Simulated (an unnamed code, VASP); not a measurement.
# HfBeC2N: VASP beside the unnamed code

```
CELL_PARAMETERS angstrom
3.22590 0.00000 -0.00242
0.00000 4.78956 0.00000
-0.16995 0.00000 6.41661
ATOMIC_POSITIONS crystal
Hf 0.59058 0.99978 0.20490
Hf 0.59058 0.00022 0.70490
Be 0.04593 0.61106 0.47817
Be 0.04593 0.38894 0.97817
C 0.78790 0.49236 0.25072
C 0.78790 0.50764 0.75072
C 0.50039 0.50302 0.10588
C 0.50039 0.49698 0.60588
N 0.07657 0.97171 0.46243
N 0.07657 0.02829 0.96243
```

Change from the starting cell: the structure that the rattled cell fell into.

Alike in both runs: functional PBE; k mesh 6 × 4 × 4; occupations gaussian, width 0.1 eV; no spin polarisation.

The unnamed code relaxed the structure, and its values are those at the end. VASP's run is a single point on that final structure, the one shown.

|  | VASP | unnamed code |
| --- | --- | --- |
| version | VASP 6.6.1 | unnamed code |
| potentials or method | VASP PAW PBE potentials, release 64 (Hf_pv, Be, C, N) | scalar-relativistic, plane waves, PAW |
| plane-wave cutoff (eV) | 520 | 420 |
| valence electrons in the cell | 50 | 82 |

The unnamed code gave:

| Item | Value |
| --- | --- |
| gap on the k mesh at the Fermi level (eV) | none |
| pressure (GPa) | 0.0 |
| rms of the force components (eV/Å) | 0.013 |

Problem. What did VASP give for the same quantities?

Solution. gap on the k mesh at the Fermi level (eV): none; pressure (GPa): -0.9; rms of the force components (eV/Å): 0.036.

A gap of «none» marks a metal or a gap that the smearing closes. VASP's potentials hold 50 valence electrons a cell and the unnamed code's 82, so a difference there can come from the potentials and not from the codes.

Neither program's run includes spin-orbit coupling.

Run times:

- unnamed code: 67 s of wall time on 1 thread of an Intel Xeon Platinum 8488C (Sapphire Rapids), started by `dft run input.yaml --threads 1 --pin off --max-ram 2048MiB --backend cpu --events-out ev --progress --plain --runs-dir out`.

Each time is that of a single run on a shared host, so it is rough. The unnamed code's time covers its whole relaxation, of 5 steps. The unnamed code was a development build.
